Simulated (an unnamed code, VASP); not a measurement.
# Al36H: VASP beside the unnamed code

The input INCAR:

```
SYSTEM = Al36H
ALGO     = Normal         ! electronic algorithm
DIPOL    = 0.5 0.5 0.379
EDIFF    = 1E-6           ! SCF threshold, eV
ENCUT    = 520            ! plane-wave cutoff, eV
GGA      = PE             ! functional
IDIPOL   = 3            
ISIF     = 2              ! what is computed and relaxed
ISMEAR   = 0              ! smearing method
IVDW     = 12             ! dispersion correction
LASPH    = .TRUE.         ! aspherical terms in the spheres
LCHARG   = .TRUE.         ! write CHGCAR
LDIPOL   = .TRUE.       
LELF     = .TRUE.         ! ELF
LREAL    = Auto         
LVACPOTAV= .TRUE.       
LVHAR    = .TRUE.       
LWAVE    = .FALSE.        ! write WAVECAR
NBANDS   = 78             ! bands
NELM     = 80             ! most SCF steps
PREC     = Accurate       ! precision mode
SIGMA    = 0.1            ! smearing width, eV
```

The input KPOINTS:

```
k-points
0
G
  6 6 1
  0 0 0
```

POSCAR

```
Al36H
1.0
    5.6288445221      0.0000000000      0.0000000000
   -2.8144222610      4.8747223501      0.0000000000
    0.0000000000      0.0000000000     35.8073562139
Al H
36 1
Direct
    0.1666666667      0.3333333333      0.1117088895
    0.1666666667      0.8333333333      0.1117088895
    0.6666666667      0.3333333333      0.1117088895
    0.6666666667      0.8333333333      0.1117088895
    0.0000000000      0.0000000000      0.1762280837
    0.0000000000      0.5000000000      0.1762280837
    0.5000000000      0.0000000000      0.1762280837
    0.5000000000      0.5000000000      0.1762280837
    0.3333333333      0.1666666667      0.2407472780
    0.3333333333      0.6666666667      0.2407472780
    0.8333333333      0.1666666667      0.2407472780
    0.8333333333      0.6666666667      0.2407472780
    0.0000000000      0.0000000000      0.3052664723
    0.0000000000      0.5000000000      0.3052664723
    0.5000000000      0.0000000000      0.3052664723
    0.5000000000      0.5000000000      0.3052664723
    0.1666666667      0.3333333333      0.3692823671
    0.1666666667      0.8333333333      0.3692823671
    0.6666666667      0.3333333333      0.3692823671
    0.6666666667      0.8333333333      0.3692823671
    0.0000000000      0.0000000000      0.4332765596
    0.0000000000      0.5000000000      0.4332765596
    0.5000000000      0.0000000000      0.4332765596
    0.5000000000      0.5000000000      0.4332765596
    0.3333333333      0.1666666667      0.4981718464
    0.3333333333      0.6666666667      0.4981718464
    0.8333333333      0.1666666667      0.4981718464
    0.8333333333      0.6666666667      0.4981718464
    0.0000000000      0.0000000000      0.5626837009
    0.0000000000      0.5000000000      0.5626837009
    0.5000000000      0.0000000000      0.5626837009
    0.5000000000      0.5000000000      0.5626837009
    0.1666666667      0.3333333333      0.6285679423
    0.1666666667      0.8333333333      0.6285679423
    0.6666666667      0.3333333333      0.6285679423
    0.6666666667      0.8333333333      0.6285679423
    0.3333333333      0.6666666667      0.7207277762
```

Input for the unnamed code:

```yaml
crystal:
  lattice:
    - [5.6288445221, 0.0, 0.0]
    - [-2.814422261, 4.8747223501, 0.0]
    - [0.0, 0.0, 35.8073562139]
  atoms:
    - { symbol: Al, position: [0.1666666667, 0.3333333333, 0.1117088895] }
    - { symbol: Al, position: [0.1666666667, 0.8333333333, 0.1117088895] }
    - { symbol: Al, position: [0.6666666667, 0.3333333333, 0.1117088895] }
    - { symbol: Al, position: [0.6666666667, 0.8333333333, 0.1117088895] }
    - { symbol: Al, position: [0.0, 0.0, 0.1762280837] }
    - { symbol: Al, position: [0.0, 0.5, 0.1762280837] }
    - { symbol: Al, position: [0.5, 0.0, 0.1762280837] }
    - { symbol: Al, position: [0.5, 0.5, 0.1762280837] }
    - { symbol: Al, position: [0.3333333333, 0.1666666667, 0.240747278] }
    - { symbol: Al, position: [0.3333333333, 0.6666666667, 0.240747278] }
    - { symbol: Al, position: [0.8333333333, 0.1666666667, 0.240747278] }
    - { symbol: Al, position: [0.8333333333, 0.6666666667, 0.240747278] }
    - { symbol: Al, position: [0.0, 0.0, 0.3052664723] }
    - { symbol: Al, position: [0.0, 0.5, 0.3052664723] }
    - { symbol: Al, position: [0.5, 0.0, 0.3052664723] }
    - { symbol: Al, position: [0.5, 0.5, 0.3052664723] }
    - { symbol: Al, position: [0.1666666667, 0.3333333333, 0.3692823671] }
    - { symbol: Al, position: [0.1666666667, 0.8333333333, 0.3692823671] }
    - { symbol: Al, position: [0.6666666667, 0.3333333333, 0.3692823671] }
    - { symbol: Al, position: [0.6666666667, 0.8333333333, 0.3692823671] }
    - { symbol: Al, position: [0.0, 0.0, 0.4332765596] }
    - { symbol: Al, position: [0.0, 0.5, 0.4332765596] }
    - { symbol: Al, position: [0.5, 0.0, 0.4332765596] }
    - { symbol: Al, position: [0.5, 0.5, 0.4332765596] }
    - { symbol: Al, position: [0.3333333333, 0.1666666667, 0.4981718464] }
    - { symbol: Al, position: [0.3333333333, 0.6666666667, 0.4981718464] }
    - { symbol: Al, position: [0.8333333333, 0.1666666667, 0.4981718464] }
    - { symbol: Al, position: [0.8333333333, 0.6666666667, 0.4981718464] }
    - { symbol: Al, position: [0.0, 0.0, 0.5626837009] }
    - { symbol: Al, position: [0.0, 0.5, 0.5626837009] }
    - { symbol: Al, position: [0.5, 0.0, 0.5626837009] }
    - { symbol: Al, position: [0.5, 0.5, 0.5626837009] }
    - { symbol: Al, position: [0.1666666667, 0.3333333333, 0.6285679423] }
    - { symbol: Al, position: [0.1666666667, 0.8333333333, 0.6285679423] }
    - { symbol: Al, position: [0.6666666667, 0.3333333333, 0.6285679423] }
    - { symbol: Al, position: [0.6666666667, 0.8333333333, 0.6285679423] }
    - { symbol: H, position: [0.3333333333, 0.6666666667, 0.7207277762] }
basis:
  ecutwfc: 420
kpoints:
  mp_grid: { grid: [6, 6, 1] }
hamiltonian:
  xc: pbe
  pseudopotentials: { kind: paw, paw: { folder: soft_1 } }
  dispersion: d3bj
scf:
  occupations: { method: gaussian, width: 0.1 }
output:
  forces: true
  eigenvalues: true
efield:
  axis: 3
  dipole_correction: true
  ramp_width: 0.04
```

Alike in both runs: task single point; functional PBE; dispersion D3(BJ); k mesh 6 × 6 × 1; occupations gaussian, width 0.1 eV; no spin polarisation.

|  | VASP | unnamed code |
| --- | --- | --- |
| version | VASP 6.6.1 | unnamed code |
| potentials or method | VASP PAW PBE potentials, release 64 (Al, H) | scalar-relativistic, plane waves, PAW |
| plane-wave cutoff (eV) | 520 | 420 |
| valence electrons in the cell | 109 | 109 |

```tsv
	VASP	unnamed code	unnamed code less VASP
gap on the k mesh at the Fermi level (eV)	none	none	-
rms of the force components (eV/Å)	0.084	0.084	+0.0003
work function, face that differs most (eV)	6.18	6.18	-0.001
```

Atom by atom the forces differ by 0.001 eV/Å (rms over components). A gap of «none» marks a metal or a gap that the smearing closes.

Time and hardware:

- unnamed code: 36 s of wall time on 2 threads of an Intel Xeon Platinum 8488C (Sapphire Rapids), started by `dft run input.yaml --threads 2 --pin off --max-ram 6144MiB --backend cpu --events-out ev --progress --plain --runs-dir out`.

Each run was timed once on a shared host, so it is rough. A run may also have computed things that aren't shown. The unnamed code was a development build. These times show the scale of the cost.
